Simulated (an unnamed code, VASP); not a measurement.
## C2N in VASP and in the unnamed code

The input INCAR:

```
SYSTEM = C2N
  PREC = Accurate
  ENCUT = 600
  EDIFF = 1E-6
  ISMEAR = 0
  SIGMA = 0.1
  LREAL = .False.
  LASPH = .True.
  NELM = 80
  ALGO = Normal
  ISIF = 3
  LWAVE = .False.
  LCHARG = .False.
  GGA = PE
  IBRION = 2
  NSW = 90
  EDIFFG = -0.04
```

Contents of KPOINTS:

```
regular mesh
0
Gamma
  6 6 4
  0 0 0
```

File POSCAR:

```
C2N
1.0
    3.2398935500      0.0000000000      0.0000000000
    0.0000000000      3.2398935500      0.0000000000
    0.0000000000      0.0000000000      6.4952384900
C N
4 2
Direct
    0.0000000000      0.0000000000      0.0000000000
    0.5000000000      0.5000000000      0.0000000000
    0.0000000000      0.5000000000      0.3719829600
    0.5000000000      0.0000000000      0.6280170400
    0.0000000000      0.5000000000      0.7284373000
    0.5000000000      0.0000000000      0.2715627000
```

Input for the unnamed code:

```yaml
crystal:
  lattice:
    - [3.23989355, 0.0, 0.0]
    - [0.0, 3.23989355, 0.0]
    - [0.0, 0.0, 6.49523849]
  atoms:
    - { symbol: C, position: [0.0, 0.0, 0.0] }
    - { symbol: C, position: [0.5, 0.5, 0.0] }
    - { symbol: C, position: [0.0, 0.5, 0.37198296] }
    - { symbol: C, position: [0.5, 0.0, 0.62801704] }
    - { symbol: "N", position: [0.0, 0.5, 0.7284373] }
    - { symbol: "N", position: [0.5, 0.0, 0.2715627] }
basis:
  ecutwfc: 420
kpoints:
  mp_grid: { grid: [6, 6, 4] }
hamiltonian:
  xc: pbe
scf:
  occupations: { method: gaussian, width: 0.1 }
  lower_state_search: "off"
output:
  forces: true
  stress: true
  eigenvalues: true
relax:
  adjacent_minimum: "off"
  f_tol: 0.04
  max_steps: 70
  cell: { stress_tol: 0.4 }
```

Change from the starting cell: species swapped into the YTe2 type (P4/nmm, No. 129).

Alike in both runs: task relaxation of cell and atoms; functional PBE; k mesh 6 × 6 × 4; occupations gaussian, width 0.1 eV; no spin polarisation.

|  | VASP | unnamed code |
| --- | --- | --- |
| version | VASP 6.6.1 | unnamed code |
| potentials or method | VASP PAW PBE potentials, release 64 (C, N), cutoff 600 eV | scalar-relativistic, plane waves, PAW |
| valence electrons in the cell | 26 | 26 |

The unnamed code gave:

| Item | Value |
| --- | --- |
| gap on the k mesh at the Fermi level, each at its own relaxed structure (eV) | none |
| relaxed volume (Å³/atom) | 8.08 |
| relaxed length of the cell vector where the two differ most in proportion (Å) | 8.295 |

Problem. Estimate VASP's values.

Solution. gap on the k mesh at the Fermi level, each at its own relaxed structure (eV): none; relaxed volume (Å³/atom): 7.67; relaxed length of the cell vector where the two differ most in proportion (Å): 7.880.

A gap of «none» marks a metal or a gap that the smearing closes. One of these differences is far larger than is usual between the two programs; its cause wasn't traced.

Noted on VASP's run: the volume moved by over 15 %.

Cost of the runs:

|  | VASP | unnamed code |
| --- | --- | --- |
| wall time | not given | 108 s |
| run on | 1 core | 1 thread |
| processor | Intel Xeon 6975P-C (Granite Rapids) | Intel Xeon at 2.5 GHz (Skylake/Cascade Lake) |
| launch command | `mpirun -np 1 vasp_std > vasp.out` | `dft run input.yaml --threads 1 --pin off --max-ram 2560MiB --backend cpu --events-out ev --progress --plain --runs-dir out` |

Each time is that of a single run on a host shared with other jobs, which can slow it. The unnamed code's time covers its whole relaxation, of 20 steps. The unnamed code was a development build. These times show the scale of the cost.
